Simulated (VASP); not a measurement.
The system is CaGe3N.

```xyz
5
Lattice="4.4082 0.0000 0.0000 0.0000 4.4020 0.0000 -0.0351 0.0000 4.4104" Properties=species:S:1:pos:R:3 pbc="T T T"
Ca    2.1793    2.2010    2.2123
Ge    0.1628    0.0000    2.2062
Ge   -0.0209    2.2010    4.2737
Ge    2.2736    0.0000    0.1281
N     0.0618    0.0000    0.0005
```

The cell was generated, and may not be a known phase.

| Item | Value |
| --- | --- |
| Program | VASP 6.6.1 |
| Task | relaxation of cell and atoms |
| Functional | PBE |
| Potentials or basis | VASP PAW PBE potentials, release 64 (Ca_sv, Ge_d, N) |
| Cutoff | 600 eV |
| k mesh | 4 × 4 × 4 |
| Occupations | gaussian, width 0.1 eV |
| Spin | no spin polarisation |

At the start: pressure 5.8 GPa; volume 17.12 Å³/atom.

Where does the relaxation end?

Over 62 steps the energy falls by 444.4 meV/atom and the volume is 17.97 Å³/atom (+5.0 %); space group Pm (No. 6, to 0.1 Å) before and after.

The path:
```csv
step,energy change (eV),largest force (eV/Å),pressure (GPa),volume (Å³)
1,0.0000,0.5361,5.82,85.58
3,-0.1336,0.2607,-0.37,92.95
5,-0.1428,0.2531,-0.19,92.73
7,-0.2345,0.6453,0.86,92.04
9,-0.2637,0.9105,1.93,91.61
11,-0.2659,1.0908,2.54,91.43
13,-0.2757,1.1672,2.83,91.48
15,-0.2972,1.4503,3.95,91.67
17,-0.3844,1.4649,3.68,92.74
19,-0.4991,1.8365,3.75,97.25
21,-0.6282,1.3961,2.21,97.62
23,-0.8101,0.8800,-2.08,103.24
25,-0.9651,0.7745,-0.56,99.94
27,-1.1160,1.1800,1.63,95.40
29,-1.3037,1.3820,0.14,98.68
31,-1.3950,0.6197,-0.56,97.93
33,-1.4771,0.8359,-0.23,97.47
35,-1.5941,0.8271,-0.76,97.09
37,-1.7163,0.8771,-0.97,95.23
39,-1.8410,0.8412,1.68,90.07
41,-1.9470,0.6705,-0.76,91.13
43,-2.0368,0.5294,0.87,88.12
45,-2.1065,0.4767,-1.60,91.31
47,-2.1352,0.4674,-0.62,90.11
49,-2.1773,0.5170,0.59,89.36
51,-2.1920,0.3337,0.34,89.79
53,-2.2070,0.2309,-0.71,90.54
55,-2.2171,0.1058,0.35,89.24
57,-2.2210,0.0636,-0.16,90.11
59,-2.2210,0.0635,-0.25,90.07
61,-2.2217,0.0423,0.06,89.80
62,-2.2222,0.0294,0.00,89.85
```

Final structure:
```
CELL_PARAMETERS angstrom
5.06409 0.00000 -0.62652
0.00000 3.41046 0.00000
-0.69111 0.00000 5.28802
ATOMIC_POSITIONS crystal
Ca 0.59165 0.50000 0.50678
Ge 0.12214 0.00000 0.59111
Ge 0.99085 0.50000 0.08051
Ge 0.51003 0.00000 0.01166
N 0.85763 0.00000 0.80995
```

Caveat: a cell axis changed by over 15 % at a fixed basis, so the end point is rough; an odd number of electrons without spin polarisation forces a metal; a magnetic or distorted state may lie lower.

Timing: the PBE cell relaxation behind this (5 atoms in its input) took 76 min of wall time on one MPI rank of Intel Xeon Platinum 8259CL (Skylake/Cascade Lake). Launch command: `mpirun -np 1 vasp_std > vasp.out`. The host was shared with other jobs, which can slow a run.
